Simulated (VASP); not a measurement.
# MgSI (Cmmm) in VASP: further runs

MgSI is run at these levels: PBE; tasks: relaxation of cell and atoms, single point.

All numbers are computed with VASP 6.6.1; they aren't measurements. Logs are shortened: lines on timing, memory, paths and dates and some standing lists are left out, and cuts for length are marked.

### Step 1. The cell of the first run

Symmetry: Cmmm, No. 65, orthorhombic system. The conventional cell has a = 4.112 Å, b = 5.052 Å, c = 8.246 Å, α = 90.00°, β = 90.00°, γ = 90.00°. Within 2.7 Å of Mg (site symmetry mmm) lie 4 S at 2.06 to 2.53 Å. Within 2.7 Å of S (site symmetry mmm) lie 4 Mg at 2.06 to 2.53 Å. Within 4.3 Å of I (site symmetry mmm) lie 6 I at 3.26 to 4.11 Å and 2 S at 4.12 Å.

### Step 2. Relaxation of cell and atoms, PBE

File INCAR:

```
PREC = Accurate
ENCUT = 600
EDIFF = 1E-6
ISMEAR = 0
SIGMA = 0.1
LREAL = False
LASPH = True
NELM = 100
ALGO = Normal
ISIF = 3
LWAVE = False
LCHARG = False
GGA = PE
IBRION = 2
NSW = 90
EDIFFG = -0.04
```

File KPOINTS:

```
Automatic mesh
0
Gamma
  6 6 2
```

File POSCAR:

```
MgSI
1.0
    2.0561473200     -2.5259717500      0.0000000000
    2.0561473200      2.5259717500      0.0000000000
    0.0000000000      0.0000000000      8.2464096800
Mg S I
1 1 1
Direct
    0.5000000000      0.5000000000      0.0000000000
    0.0000000000      0.0000000000      0.0000000000
    0.0000000000      0.0000000000      0.5000000000
```

Potentials or basis: VASP PAW PBE potentials, release 64 (Mg, S, I).

Command:

```bash
$ cat potpaw_PBE.64/Mg/POTCAR potpaw_PBE.64/S/POTCAR potpaw_PBE.64/I/POTCAR > POTCAR
$ mpirun -np 1 vasp_std > vasp.out
```

OUTCAR:

```text
PREC = Accurate
   ENCUT = 600
   EDIFF = 1E-6
   ISMEAR = 0
   LREAL = False
   LASPH = True
   NELM = 100
   ISIF = 3
   GGA = PE
   IBRION = 2
   NSW = 90
   EDIFFG = -0.04

 ion  position               nearest neighbor table
   1  0.500  0.500  0.000-   2 2.06   2 2.06   2 2.53   2 2.53
   2  0.000  0.000  0.000-   1 2.06   1 2.06   1 2.53   1 2.53
   3  0.000  0.000  0.500-

  LATTYP: Found a base centered orthorhombic cell.
 ALAT       =     4.1122946400
 B/A-ratio  =     1.2284974551
 C/A-ratio  =     2.0053061373

  Lattice vectors:

 A1 = (   2.0561473200,  -2.5259717500,   0.0000000000)
 A2 = (   2.0561473200,   2.5259717500,   0.0000000000)
 A3 = (   0.0000000000,   0.0000000000,   8.2464096800)

Analysis of symmetry for initial positions (statically):
=====================================================================
 Subroutine PRICEL returns:
 Original cell was already a primitive cell.

 Routine SETGRP: Setting up the symmetry group for a
 base centered orthorhombic supercell.

 Subroutine GETGRP returns: Found  8 space group operations
 (whereof  8 operations were pure point group operations)
 out of a pool of  8 trial point group operations.

The static configuration has the point symmetry D_2h.

Analysis of symmetry for dynamics (positions and initial velocities):
=====================================================================
 Subroutine PRICEL returns:
 Original cell was already a primitive cell.

 Routine SETGRP: Setting up the symmetry group for a
 base centered orthorhombic supercell.

 Subroutine GETGRP returns: Found  8 space group operations
 (whereof  8 operations were pure point group operations)
 out of a pool of  8 trial point group operations.

The dynamic configuration has the point symmetry D_2h.

 Subroutine INISYM returns: Found  8 space group operations
 (whereof  8 operations are pure point group operations),
 and found     1 'primitive' translations

----------------------------------------------------------------------------------------

                                     Primitive cell

  volume of cell :      85.6599

  direct lattice vectors                    reciprocal lattice vectors
     2.056147320 -2.525971750  0.000000000     0.243173237 -0.197943623  0.000000000
     2.056147320  2.525971750  0.000000000     0.243173237  0.197943623  0.000000000
[... 112 lines left out ...]
   GGA     = PE    functional components
   LHFCALC =     F    Hartree Fock is set to
   AEXX    =    0.0000 exact exchange contribution
   IVDW    =     0    specifies the selected vdW correction
   LEPSILON=     F    determine dielectric tensor
   LRPA    =     F    only Hartree local field effects (RPA)
 conjugate gradient relaxation of ions
 non-spin polarized calculation
 Gauss-broadening in eV      SIGMA  =   0.10
  energy-cutoff  :      600.00
  volume of cell :       85.66
 maximum number of plane-waves:      2899
 NGX is ok and might be reduce to    28
   NGX = 13   NGY = 13   NGZ = 33

--------------------------------------- Ionic step        1  -------------------------------------------

 number of electron      15.0000000 magnetization

 Free energy of the ion-electron system (eV)
  ---------------------------------------------------
  ext. energy  EPLUGINS =         0.00000000
  ---------------------------------------------------
  free energy    TOTEN  =        -7.76315557 eV

  energy without entropy =       -7.75873972  energy(sigma->0) =       -7.76094765

------------------------ aborting loop because EDIFF is reached ----------------------------------------

  FORCE on cell =-STRESS in cart. coord.  units (eV):
  Direction    XX          YY          ZZ          XY          YZ          ZX
  --------------------------------------------------------------------------------------
  -------------------------------------------------------------------------------------
  Total       18.2881576      3.0653125      0.7004312      0.0000000      0.0000000      0.0000000
  in kB      342.0604941     57.3334028     13.1008185      0.0000000      0.0000000      0.0000000
  external PRESSURE =     137.4982385 kB  Pullay stress =       0.0000000 kB
[... 92 lines left out ...]
  FREE ENERGIE OF THE ION-ELECTRON SYSTEM (eV)
  ---------------------------------------------------
  free  energy   TOTEN  =        -8.9631437435 eV

  energy  without entropy=       -8.9496300249  energy(sigma->0) =       -8.95638688

[... ionic steps 4 to 8 ...]

--------------------------------------- Ionic step        9  -------------------------------------------

 number of electron      15.0000000 magnetization

------------------------ aborting loop because EDIFF is reached ----------------------------------------
[... 69 lines left out ...]
--------------------------------------- Ionic step       11  -------------------------------------------

 number of electron      15.0000000 magnetization

 Free energy of the ion-electron system (eV)
  ---------------------------------------------------
  ext. energy  EPLUGINS =         0.00000000
  ---------------------------------------------------
  free energy    TOTEN  =        -9.03731885 eV

  energy without entropy =       -9.02908920  energy(sigma->0) =       -9.03320402

 E-fermi :   1.1341     XC(G=0):  -7.5521

 val. band max:        1.0636867253   @ k =   0.3333   0.3333   0.0000
 cond. band min:       1.1884695501   @ k =   0.5000   0.1667   0.5000
 fundamental gap:      0.1247828248
 Fermi energy:         1.1340967598

 k-point     1 :       0.0000    0.0000    0.0000
  band No.  band energies     occupation
      1     -11.2904      2.00000
      2     -10.8191      2.00000
      3      -1.5910      2.00000
      4       0.0188      2.00000
      5       0.5677      2.00000
      6       0.5685      2.00000
      7       1.8903      0.00000
      8       1.8907      0.00000
      9       4.2301      0.00000
     10       6.9335      0.00000
     11       7.1374      0.00000
[... 309 lines left out ...]
 k-point    24 :       0.5000    0.3333    0.5000
  band No.  band energies     occupation
      1      -9.8859      2.00000
      2      -9.5898      2.00000
      3      -2.5318      2.00000
      4      -1.8314      2.00000
      5      -1.5791      2.00000
      6      -0.7528      2.00000
      7       0.5692      2.00000
      8       0.7532      2.00000
      9       4.5948      0.00000
     10       6.2740      0.00000
     11       7.3460      0.00000

 [... further k-points ...]
[... 5 lines left out ...]
  --------------------------------------------------------------------------------------
  -------------------------------------------------------------------------------------
  Total       -0.0373032     -0.0336628      0.1112017      0.0000000      0.0000000      0.0000000
  in kB       -0.5925738     -0.5347454      1.7664756      0.0000000      0.0000000      0.0000000
  external PRESSURE =       0.2130521 kB  Pullay stress =       0.0000000 kB
[... 18 lines left out ...]
  FREE ENERGIE OF THE ION-ELECTRON SYSTEM (eV)
  ---------------------------------------------------
  free  energy   TOTEN  =        -9.0373188473 eV

  energy  without entropy=       -9.0290891954  energy(sigma->0) =       -9.03320402

 reached required accuracy - stopping structural energy minimisation
```

Run time: 5.5 min. Hardware: 1 thread of Intel Xeon Platinum 8259CL at 2.50GHz (Skylake/Cascade Lake), shared host; peak memory 0.25 GiB.

Results:

| Property | Result |
| --- | --- |
| Free energy | -9.0373 eV |
| Relaxed volume | 33.62 Å³/atom |
| Relaxed cell | a = 3.464 Å, b = 3.464 Å, c = 8.405 Å, α = 90.00°, β = 90.00°, γ = 90.01° |
| Space group after relaxing (to 0.05 Å) | P4/mmm (No. 123) |
| Energy gained by relaxing | 424.7 meV/atom |
| Ionic steps | 11 |
| Pressure after relaxing | 0.0 GPa |

The path:
```tsv
step	energy change (eV)	largest force (eV/Å)	pressure (GPa)	volume (Å³)
1	0.0000	0.0000	13.75	85.66
2	-0.8303	0.0000	-4.69	117.63
3	-1.2000	0.0000	-0.82	102.56
4	-1.2000	0.0000	-0.99	102.96
5	-1.2562	0.0000	-0.30	100.67
6	-1.2705	0.0000	0.36	99.10
7	-1.2707	0.0000	0.45	98.91
8	-1.2730	0.0000	0.02	100.03
9	-1.2730	0.0000	0.06	99.95
10	-1.2733	0.0000	0.02	100.18
11	-1.2742	0.0000	0.02	100.86
```

Final structure:
```
CELL_PARAMETERS angstrom
2.44929 -2.44959 0.00000
2.44929 2.44959 0.00000
0.00000 0.00000 8.40526
ATOMIC_POSITIONS crystal
Mg 0.50000 0.50000 0.00000
S 0.00000 0.00000 0.00000
I 0.00000 0.00000 0.50000
```

Levels at points of the mesh, in eV from the Fermi level:
| k point | band 5 | band 6 | band 7 | band 8 | band 9 | band 10 | band 11 |
| --- | --- | --- | --- | --- | --- | --- | --- |
| (0.00, 0.00, 0.00) | -0.57 | -0.57 | 0.76 | 0.76 | 3.10 | 5.80 | 6.00 |
| (0.50, 0.00, 0.00) | -1.62 | -0.35 | -0.19 | 1.39 | 3.61 | 6.22 | 6.83 |
| (0.50, 0.50, 0.00) | -2.69 | -2.69 | -0.72 | 0.32 | 2.61 | 5.12 | 6.10 |
| (0.00, 0.00, 0.50) | -0.56 | -0.56 | 0.75 | 0.75 | 3.65 | 5.68 | 5.81 |
| (0.50, 0.00, 0.50) | -1.16 | -0.94 | -0.19 | 1.39 | 4.15 | 5.26 | 6.47 |
| (0.50, 0.50, 0.50) | -2.71 | -2.71 | -0.33 | -0.15 | 2.64 | 4.87 | 6.68 |

Caveat: the k points lie up to 0.37 Å⁻¹ apart in the final cell; the volume moved by over 15 % at a fixed basis, so the end points are rough; spin-orbit coupling is left out, which moves the levels of the heavy elements; this functional lacks dispersion, which binds the layers, so the pressure and a relaxed spacing across them are unreliable; an odd number of electrons without spin polarisation forces a metal; a magnetic or distorted state may lie lower.

(Part 1 of 2 ends here.)
